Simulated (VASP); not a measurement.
Set up this calculation in VASP 6.6.1, as the native input.

```yaml
Task: single point
Functional: PBE
Potentials_or_basis: VASP PAW PBE potentials, release 64 (Al, N)
Cutoff: 600 eV
k_mesh: 12 × 12 × 6
Occupations: gaussian, width 0.05 eV
Spin: no spin polarisation
Dipole_correction: no
Further_INCAR_settings: ALGO = Normal; EDIFF = 1e-06; NBANDS = 16
```

The structure of AlN lies in POSCAR:

```
AlN
1.0
    3.0176720870      0.0000000000      0.0000000000
   -1.5088360435      2.6133806877      0.0000000000
    0.0000000000      0.0000000000      4.8286600000
Al N
2 2
Direct
    0.3333333333      0.6666666667      0.0000000000
    0.6666666667      0.3333333333      0.5000000000
    0.3333333333      0.6666666667      0.3850000000
    0.6666666667      0.3333333333      0.8850000000
```

This cell differs from its parent crystal: strain -0.030 along x and y, -0.030 along z.

These files were run (other wordings do the same):

INCAR

```
SYSTEM = AlN
PREC = Accurate
ENCUT = 600
EDIFF = 1E-6
ISMEAR = 0
SIGMA = 0.05
LREAL = .False.
LASPH = .True.
NELM = 120
ALGO = Normal
ISIF = 2
LWAVE = .False.
LCHARG = .False.
GGA = PE
NBANDS = 16
GGA_COMPAT = .False.
```

KPOINTS

```
Automatic mesh
0
Gamma
  12 12 6
  0 0 0
```

Potentials or basis: VASP PAW PBE potentials, release 64 (Al, N).

Command:

```bash
$ cat potpaw_PBE.64/Al/POTCAR potpaw_PBE.64/N/POTCAR > POTCAR
$ mpirun -np 1 vasp_std > vasp.out
```

Results of the run:

```
Pressure               : 26.5 GPa
Largest force          : 0.186 eV/Å
Band gap on the k mesh : 4.99 eV
```

Caveat: the cell differs from its parent crystal (strain -0.030 along x and y, -0.030 along z); the cell stands under pressure.

It took 29 s on 1 thread of Intel(R) Xeon(R) Processor (Emerald Rapids) (shared host), peak memory 0.18 GiB.
